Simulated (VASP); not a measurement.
# GaSbAs2 (P-4m2) in VASP: further runs

Runs on GaSbAs2. Level: PBE. Tasks: single point.

Program: VASP 6.6.1. These are calculated values, not measurements. Logs are shortened: lines on timing, memory, paths and dates and some standing lists are left out, and cuts for length are marked.

## Step 1: The cell of the first run

Symmetry: P-4m2, No. 115, tetragonal system. The conventional cell has a = 4.142 Å, b = 4.142 Å, c = 6.614 Å, α = 90.00°, β = 90.00°, γ = 90.00°. Within 3.3 Å of Ga (site symmetry -4m2) lie 4 As at 2.51 Å. Within 3.7 Å of Sb (site symmetry -4m2) lie 4 As at 2.81 Å. Within 3.3 Å of As (site symmetry 2mm) lie 2 Ga at 2.51 Å and 2 Sb at 2.81 Å.

## Step 2: Single point, PBE (volume scaled by 0.98, then relaxed in part)

INCAR reads:

```
PREC = Accurate
ENCUT = 520
EDIFF = 1E-6
ISMEAR = -1
SIGMA = 0.15
LREAL = False
LASPH = True
NELM = 100
ALGO = Normal
ISIF = 2
LWAVE = False
LCHARG = False
GGA = PE
NBANDS = 22
```

KPOINTS reads:

```
regular mesh
0
Gamma
  10 10 6
```

POSCAR reads:

```
GaSbAs2
1.0
    4.1422422029      0.0000000000      0.0000000000
    0.0000000000      4.1422422029      0.0000000000
    0.0000000000      0.0000000000      6.6140977391
Ga Sb As
1 1 2
Direct
    0.5000000000      0.5000000000      0.0000000000
    0.0000000000      0.0000000000      0.5000000000
    0.5000000000      0.0000000000      0.7865895991
    0.0000000000      0.5000000000      0.2134104009
```

Potentials or basis: VASP PAW PBE potentials, release 64 (Ga_d, Sb, As).

The run is started by

```sh
$ cat potpaw_PBE.64/Ga_d/POTCAR potpaw_PBE.64/Sb/POTCAR potpaw_PBE.64/As/POTCAR > POTCAR
$ mpirun -np 1 vasp_std > vasp.out
```

OUTCAR:

```text
PREC = Accurate
   ENCUT = 520
   EDIFF = 1E-6
   ISMEAR = -1
   LREAL = False
   LASPH = True
   NELM = 100
   ISIF = 2
   GGA = PE

 ion  position               nearest neighbor table
   1  0.500  0.500  0.000-   3 2.51   4 2.51   3 2.51   4 2.51
   2  0.000  0.000  0.500-   3 2.81   4 2.81   4 2.81   3 2.81
   3  0.500  0.000  0.787-   1 2.51   1 2.51   2 2.81   2 2.81
   4  0.000  0.500  0.213-   1 2.51   1 2.51   2 2.81   2 2.81

  LATTYP: Found a simple tetragonal cell.
 ALAT       =     4.1422422029
 C/A-ratio  =     1.5967433615

  Lattice vectors:

 A1 = (   4.1422422029,   0.0000000000,   0.0000000000)
 A2 = (   0.0000000000,   4.1422422029,   0.0000000000)
 A3 = (   0.0000000000,   0.0000000000,   6.6140977391)

Analysis of symmetry for initial positions (statically):
=====================================================================
 Subroutine PRICEL returns:
 Original cell was already a primitive cell.

 Routine SETGRP: Setting up the symmetry group for a
 simple tetragonal supercell.

 Subroutine GETGRP returns: Found  8 space group operations
 (whereof  8 operations were pure point group operations)
 out of a pool of 16 trial point group operations.

The static configuration has the point symmetry D_2d.

Analysis of symmetry for dynamics (positions and initial velocities):
=====================================================================
 Subroutine PRICEL returns:
 Original cell was already a primitive cell.

 Routine SETGRP: Setting up the symmetry group for a
 simple tetragonal supercell.

 Subroutine GETGRP returns: Found  8 space group operations
 (whereof  8 operations were pure point group operations)
 out of a pool of 16 trial point group operations.

The dynamic configuration has the point symmetry D_2d.

 Subroutine INISYM returns: Found  8 space group operations
 (whereof  8 operations are pure point group operations),
 and found     1 'primitive' translations

----------------------------------------------------------------------------------------

                                     Primitive cell

  volume of cell :     113.4858

  direct lattice vectors                    reciprocal lattice vectors
     4.142242203  0.000000000  0.000000000     0.241415145  0.000000000  0.000000000
     0.000000000  4.142242203  0.000000000     0.000000000  0.241415145  0.000000000
     0.000000000  0.000000000  6.614097739     0.000000000  0.000000000  0.151192202

  length of vectors
     4.142242203  4.142242203  6.614097739     0.241415145  0.241415145  0.151192202

  position of ions in fractional coordinates (direct lattice)
     0.500000000  0.500000000  0.000000000
     0.000000000  0.000000000  0.500000000
     0.500000000  0.000000000  0.786589599
     0.000000000  0.500000000  0.213410401

  ion indices of the primitive-cell ions
   primitive index   ion index
                 1           1
                 2           2
                 3           3
                 4           4

----------------------------------------------------------------------------------------

 KPOINTS: regular mesh

Automatic generation of k-mesh.
 Grid dimensions read from file:
 generate k-points for:   10   10    6

 Generating k-lattice:

  Cartesian coordinates                     Fractional coordinates (reciprocal lattice)
     0.024141514  0.000000000  0.000000000     0.100000000  0.000000000  0.000000000
     0.000000000  0.024141514  0.000000000     0.000000000  0.100000000  0.000000000
     0.000000000  0.000000000  0.025198700     0.000000000  0.000000000  0.166666667

  Length of vectors
     0.024141514  0.024141514  0.025198700

  Shift w.r.t. Gamma in fractional coordinates (k-lattice)
     0.000000000  0.000000000  0.000000000

 Subroutine IBZKPT returns following result:
 ===========================================

 Found     84 irreducible k-points:

 Following reciprocal coordinates:
            Coordinates               Weight
  0.000000  0.000000  0.000000      1.000000
  0.100000  0.000000  0.000000      4.000000
  0.200000  0.000000  0.000000      4.000000
  0.300000  0.000000  0.000000      4.000000
  0.400000  0.000000  0.000000      4.000000
  0.500000  0.000000  0.000000      2.000000
[... 16 lines left out ...]
  0.100000  0.000000  0.166667      8.000000
  0.200000  0.000000  0.166667      8.000000
 [... further k-points ...]
   k-points           NKPTS =     84   k-points in BZ     NKDIM =     84   number of bands    NBANDS=     22
   number of dos      NEDOS =    301   number of ions     NIONS =      4
   total plane-waves  NPLWV =  51200
   dimension x,y,z NGX =    32 NGY =   32 NGZ =   50
   dimension x,y,z NGXF=    64 NGYF=   64 NGZF=  100
   ions per type =               1   1   2
   NGX,Y,Z   is equivalent  to a cutoff of  12.84, 12.84, 12.57 a.u.
   NGXF,Y,Z  is equivalent  to a cutoff of  25.69, 25.69, 25.14 a.u.
 SYSTEM =  unknown system
   PREC   = accura    normal or accurate (medium, high low for compatibility)
   ISTART =      0    job   : 0-new  1-cont  2-samecut
   ICHARG =      2    charge: 1-file 2-atom 10-const
   ISPIN  =      1    spin polarized calculation?
   LNONCOLLINEAR =      F non collinear calculations
   LSORBIT =      F    spin-orbit coupling
   LASPH  =      T    aspherical Exc in radial PAW
   ENCUT  =  520.0 eV  38.22 Ry    6.18 a.u.   7.70  7.70 12.30*2*pi/ulx,y,z
   NELM   =    100;   NELMIN=  2; NELMDL= -5     # of ELM steps
   EDIFF  = 0.1E-05   stopping-criterion for ELM
   LREAL  =      F    real-space projection
   EDIFFG = 0.1E-04   stopping-criterion for IOM
   NSW    =      0    number of steps for IOM
   IBRION =     -1    ionic relax: 0-MD 1-quasi-New 2-CG
   NFREE  =      0    steps in history (QN), initial steepest desc. (CG)
   ISIF   =      2    stress and relaxation
   ISYM   =      2    0-nonsym 1-usesym 2-fastsym
   POTIM  = 0.5000    time-step for ionic-motion
   TEBEG  =    0.0;   TEEND  =   0.0 temperature during run
   PSTRESS=    0.0 pullay stress
   NELECT =      28.0000    total number of electrons
   NUPDOWN=      -1.0000    fix difference up-down
   EMIN   =  10.00;   EMAX   =-10.00  energy-range for DOS
   EFERMI =   0.00;   METHOD = LEGACY
   ISMEAR =    -1;   SIGMA  =   0.15  broadening in eV -4-tet -1-fermi 0-gaus
   EFERMI_NEDOS =   21; number of points for ismear=-14 and -15
   IALGO  =     38    algorithm
   IMIX   =      4    mixing-type and parameters
     AMIX     =   0.40;   BMIX     =  1.00
     AMIX_MAG =   1.60;   BMIX_MAG =  1.00
  volume/ion in A,a.u.               =      28.37       191.46
  Fermi-wavevector in a.u.,A,eV,Ry     =   1.026787  1.940346 14.344504  1.054291
  Thomas-Fermi vector in A             =   2.160698
   LORBIT       =      0    0 simple, 1 ext, 2 COOP (PROOUT), +10 PAW based schemes
   GGA     = PE    functional components
   LHFCALC =     F    Hartree Fock is set to
   AEXX    =    0.0000 exact exchange contribution
   IVDW    =     0    specifies the selected vdW correction
   LEPSILON=     F    determine dielectric tensor
   LRPA    =     F    only Hartree local field effects (RPA)
 non-spin polarized calculation
  energy-cutoff  :      520.00
  volume of cell :      113.49
 maximum number of plane-waves:      3089
 NGX is ok and might be reduce to    32
   NGX = 15   NGY = 15   NGZ = 25

 number of electron      27.9999994 magnetization

 Free energy of the ion-electron system (eV)
  ---------------------------------------------------
  ext. energy  EPLUGINS =         0.00000000
  ---------------------------------------------------
  free energy    TOTEN  =       -16.11693878 eV

  energy without entropy =      -15.97173705  energy(sigma->0) =      -16.04433791

 E-fermi :   4.2034     XC(G=0):  -8.8881

 val. band max:        4.2008963528   @ k =   0.3000   0.0000   0.5000
 cond. band min:       4.2056756525   @ k =   0.2000   0.2000   0.1667
 fundamental gap:      0.0047792997
 Fermi energy:         4.2034383128

 k-point     1 :       0.0000    0.0000    0.0000
  band No.  band energies     occupation
      1     -11.1150      2.00000
      2     -11.0597      2.00000
      3     -11.0597      2.00000
      4     -11.0296      2.00000
      5     -10.9936      2.00000
      6      -8.7448      2.00000
[... 14 lines left out ...]
     21      10.2676      0.00000
     22      11.2282      0.00000

 k-point     2 :       0.1000    0.0000    0.0000
  band No.  band energies     occupation
      1     -11.1135      2.00000
      2     -11.0624      2.00000
      3     -11.0596      2.00000
      4     -11.0288      2.00000
      5     -10.9942      2.00000
      6      -8.6803      2.00000
[... 14 lines left out ...]
     21      10.1692      0.00000
     22      10.9069      0.00000

 k-point     3 :       0.2000    0.0000    0.0000
  band No.  band energies     occupation
      1     -11.1102      2.00000
      2     -11.0691      2.00000
      3     -11.0592      2.00000
      4     -11.0265      2.00000
      5     -10.9959      2.00000
      6      -8.4918      2.00000
[... 14 lines left out ...]
     21      10.3359      0.00000
     22      10.4139      0.00000

 k-point     4 :       0.3000    0.0000    0.0000
  band No.  band energies     occupation
      1     -11.1075      2.00000
      2     -11.0757      2.00000
      3     -11.0588      2.00000
      4     -11.0237      2.00000
      5     -10.9979      2.00000
      6      -8.1965      2.00000
[... 14 lines left out ...]
     21       9.6094      0.00000
     22      10.2537      0.00000

 k-point     5 :       0.4000    0.0000    0.0000
  band No.  band energies     occupation
      1     -11.1073      2.00000
      2     -11.0791      2.00000
      3     -11.0585      2.00000
      4     -11.0212      2.00000
      5     -10.9996      2.00000
      6      -7.8324      2.00000
[... 14 lines left out ...]
     21       9.0700      0.00000
     22      10.9096      0.00000

 k-point     6 :       0.5000    0.0000    0.0000
  band No.  band energies     occupation
      1     -11.1077      2.00000
      2     -11.0799      2.00000
      3     -11.0584      2.00000
      4     -11.0202      2.00000
      5     -11.0002      2.00000
      6      -7.5566      2.00000
[... 14 lines left out ...]
     21       8.7636      0.00000
     22      11.0269      0.00000

 k-point     7 :       0.1000    0.1000    0.0000
  band No.  band energies     occupation
      1     -11.1121      2.00000
      2     -11.0649      2.00000
      3     -11.0594      2.00000
      4     -11.0280      2.00000
      5     -10.9949      2.00000
      6      -8.6158      2.00000
[... 324 lines left out ...]
      6      -6.7128      2.00000
[... 14 lines left out ...]
     21      11.2702      0.00000
     22      12.0330      0.00000

 k-point    21 :       0.5000    0.5000    0.0000
  band No.  band energies     occupation
      1     -11.1027      2.00000
      2     -11.1027      2.00000
      3     -11.0325      2.00000
      4     -11.0173      2.00000
      5     -11.0088      2.00000
      6      -6.5458      2.00000
[... 14 lines left out ...]
     21      11.7854      0.00000
     22      12.3616      0.00000

 k-point    22 :       0.0000    0.0000    0.1667
  band No.  band energies     occupation
      1     -11.1157      2.00000
      2     -11.0597      2.00000
      3     -11.0597      2.00000
      4     -11.0296      2.00000
      5     -10.9936      2.00000
      6      -8.6680      2.00000
[... 14 lines left out ...]
     21       9.9231      0.00000
     22      10.7605      0.00000

 k-point    23 :       0.1000    0.0000    0.1667
  band No.  band energies     occupation
      1     -11.1142      2.00000
      2     -11.0624      2.00000
      3     -11.0596      2.00000
      4     -11.0287      2.00000
      5     -10.9942      2.00000
      6      -8.6045      2.00000
[... 14 lines left out ...]
     21      10.0966      0.00000
     22      10.5423      0.00000

 k-point    24 :       0.2000    0.0000    0.1667
  band No.  band energies     occupation
      1     -11.1108      2.00000
      2     -11.0690      2.00000
      3     -11.0593      2.00000
      4     -11.0265      2.00000
      5     -10.9959      2.00000
      6      -8.4198      2.00000
[... 14 lines left out ...]
     21       9.9964      0.00000
     22      10.4351      0.00000

 [... further k-points ...]

------------------------ aborting loop because EDIFF is reached ----------------------------------------

  FORCE on cell =-STRESS in cart. coord.  units (eV):
  Direction    XX          YY          ZZ          XY          YZ          ZX
  --------------------------------------------------------------------------------------
  -------------------------------------------------------------------------------------
  Total        0.6088514      0.6088514      0.6231479      0.0000000      0.0000000      0.0000000
  in kB        8.5956818      8.5956818      8.7975173      0.0000000      0.0000000      0.0000000
  external PRESSURE =       8.6629603 kB  Pullay stress =       0.0000000 kB

 VOLUME and BASIS-vectors are now :
 -----------------------------------------------------------------------------
  energy-cutoff  :      520.00
  volume of cell :      113.49
      direct lattice vectors                 reciprocal lattice vectors
     4.142242203  0.000000000  0.000000000     0.241415145  0.000000000  0.000000000
     0.000000000  4.142242203  0.000000000     0.000000000  0.241415145  0.000000000
     0.000000000  0.000000000  6.614097739     0.000000000  0.000000000  0.151192202

 POSITION                                       TOTAL-FORCE (eV/Angst)
 -----------------------------------------------------------------------------------
      2.07112      2.07112      0.00000         0.000000     -0.000000      0.000000
      0.00000      0.00000      3.30705         0.000000      0.000000      0.000000
      2.07112      0.00000      5.20258         0.000000      0.000000     -0.008050
      0.00000      2.07112      1.41152         0.000000      0.000000      0.008050
 -----------------------------------------------------------------------------------
    total drift:                                0.000000     -0.000000     -0.000000

  FREE ENERGIE OF THE ION-ELECTRON SYSTEM (eV)
  ---------------------------------------------------
  free  energy   TOTEN  =       -16.1169387755 eV

  energy  without entropy=      -15.9717370460  energy(sigma->0) =      -16.04433791
```

Wall time 2.8 min (1 thread of Intel Xeon Platinum 8488C (Sapphire Rapids), shared host); peak memory 0.37 GiB.

What came out:

```
Free energy            : -16.1169 eV
Pressure               : 0.9 GPa
Largest force          : 0.008 eV/Å
Band gap on the k mesh : zero (band 14 reaches 4.65 eV, above the bottom of band 15 at 3.27 eV)
```

Forces on the atoms (eV/Å):
```
Ga   0.000  0.000  0.000
Sb   0.000  0.000  0.000
As   0.000  0.000 -0.008
As   0.000  0.000  0.008
```

Levels at points of the mesh, in eV from the Fermi level:
| k point | band 11 | band 12 | band 13 | band 14 | band 15 | band 16 | band 17 | band 18 |
| --- | --- | --- | --- | --- | --- | --- | --- | --- |
| (0.00, 0.00, 0.00) | -3.00 | -2.25 | -1.08 | -1.08 | 0.77 | 0.90 | 1.18 | 1.18 |
| (0.50, 0.00, 0.00) | -4.23 | -2.02 | -1.86 | 0.21 | 1.33 | 1.83 | 2.00 | 2.14 |
| (0.50, 0.50, 0.00) | -3.84 | -3.84 | -3.29 | -1.30 | -0.38 | -0.38 | 1.05 | 4.90 |
| (0.00, 0.00, 0.50) | -2.43 | -2.35 | -2.35 | 0.19 | 0.40 | 1.29 | 1.71 | 2.61 |
| (0.50, 0.00, 0.50) | -2.64 | -2.03 | -1.98 | -1.84 | -0.94 | 1.84 | 2.46 | 2.47 |
| (0.50, 0.50, 0.50) | -4.16 | -4.16 | -3.60 | 0.39 | 1.20 | 1.20 | 2.46 | 2.87 |

Caveat: spin-orbit coupling is left out, which moves the levels of the heavy elements.

(Part 1 of 3 ends here.)
